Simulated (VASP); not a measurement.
A run of VASP 6.6.1 is set up as follows.

INCAR

```
SYSTEM = ErSc2Sb3
ALGO = Normal ; EDIFF = 1E-7
EDIFFG = -0.08 ; ENCUT = 500
GGA = PE ; GGA_COMPAT = .FALSE.
IBRION = 2 ; ISIF = 3
ISMEAR = 0 ; LASPH = .TRUE.
LCHARG = .FALSE. ; LMAXMIX = 6
LREAL = .FALSE. ; LWAVE = .FALSE.
NELM = 200 ; NELMIN = 4
NSW = 36 ; PREC = Accurate
SIGMA = 0.2
```

KPOINTS

```
k-points
0
G
  4 4 4
  0 0 0
```

File POSCAR:

```
ErSc2Sb3
1.0
    4.2753182900      0.0000000000      0.0000000000
    0.0000000000      2.1540305000      8.0108366700
    0.0000000000     -2.1540305000      8.0108366700
Er Sc Sb
1 2 3
Direct
    0.0000000000      0.7513443200      0.7513443200
    0.0000000000      0.0971984600      0.0971984600
    0.5000000000      0.9037692500      0.9037692500
    0.5000000000      0.2480465800      0.2480465800
    0.0000000000      0.4381531800      0.4381531800
    0.5000000000      0.5612709500      0.5612709500
```

Potentials or basis: VASP PAW PBE potentials, release 64 (Er_3, Sc_sv, Sb), 4f in core.

Command:

```bash
$ cat potpaw_PBE.64/Er_3/POTCAR potpaw_PBE.64/Sc_sv/POTCAR potpaw_PBE.64/Sb/POTCAR > POTCAR
$ mpirun -np 1 vasp_std > vasp.out
```

(1) Estimate the space group after relaxing (to 0.1 Å).

(2) Predict the band gap on the k mesh.

(3) Predict the relaxed cell.

(4) What does it give for the relaxed volume?

Answers

(1) Amm2 (No. 38).

(2) zero (bands 23 and 24 overlap by 0.89 eV).

(3) a = 4.334 Å, b = 8.474 Å, c = 8.474 Å, α = 28.55°, β = 90.00°, γ = 90.00°.

(4) 24.79 Å³/atom.

Caveat: the k points lie up to 0.39 Å⁻¹ apart in the final cell, too coarse for converged energies and pressures of a metal; spin-orbit coupling is left out, which moves the levels of the heavy elements; the 4f electrons are frozen in the core, so they carry no moment and show no levels.

Timing: the PBE cell relaxation behind this (6 atoms in its input) took 34 min (wall time) on one MPI rank of AMD EPYC 7R43 (Zen 3). The host was shared with other jobs, which can slow a run.
